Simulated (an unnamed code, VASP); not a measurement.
**Sr2AlO in VASP and in the unnamed code**

```xyz
8
Lattice="6.6271 0.0000 0.0000 -3.3136 5.7393 0.0000 0.0000 0.0000 8.8750" Properties=species:S:1:pos:R:3 pbc="T T T"
Sr    0.0000    3.8262    0.0000
Sr    3.3136    1.9131    0.0000
Sr    0.0000    0.0000    4.4375
Sr    0.0000    0.0000    0.0000
Al    0.0000    3.8262    4.4375
Al    3.3136    1.9131    4.4375
O     0.0000    0.0000    2.1960
O     0.0000    0.0000    6.6790
```

Alike in both runs: functional PBE; k mesh 6 × 6 × 4; occupations gaussian, width 0.1 eV; no spin polarisation.

The unnamed code relaxed the structure, and its values are those at the end. VASP's run is a single point on that final structure, the one shown.

```csv
,VASP,unnamed code
version,VASP 6.6.1,unnamed code
potentials or method,"VASP PAW PBE potentials, release 64 (Sr_sv, Al, O)","scalar-relativistic, plane waves, PAW"
plane-wave cutoff (eV),520,420
valence electrons in the cell,58,58
```

The unnamed code gave:

| Quantity | Value |
| --- | --- |
| gap on the k mesh at the Fermi level (eV) | none |
| pressure (GPa) | 0.0 |
| rms of the force components (eV/Å) | 0.001 |

**Question.** Which values does VASP return?

**Answer.** gap on the k mesh at the Fermi level (eV): none; pressure (GPa): 0.2; rms of the force components (eV/Å): 0.008.

A gap of «none» marks a metal or a gap that the smearing closes. With one functional, cell and mesh, what is left measures potentials, basis and numerics.

Time and hardware:

|  | VASP | unnamed code |
| --- | --- | --- |
| wall time | not given | 73 s |
| run on | 1 core | 1 thread |
| processor | Intel Xeon 6975P-C (Granite Rapids) | Arm Neoverse V1 |
| launch command | `mpirun -np 1 vasp_std > vasp.out` | `dft run input.yaml --threads 1 --pin off --max-ram 2560MiB --backend cpu --events-out ev --progress --plain --runs-dir out` |

Each time is that of a single run on a shared host, so it is rough. The unnamed code's time covers its whole relaxation, of 4 steps. The unnamed code was a development build.
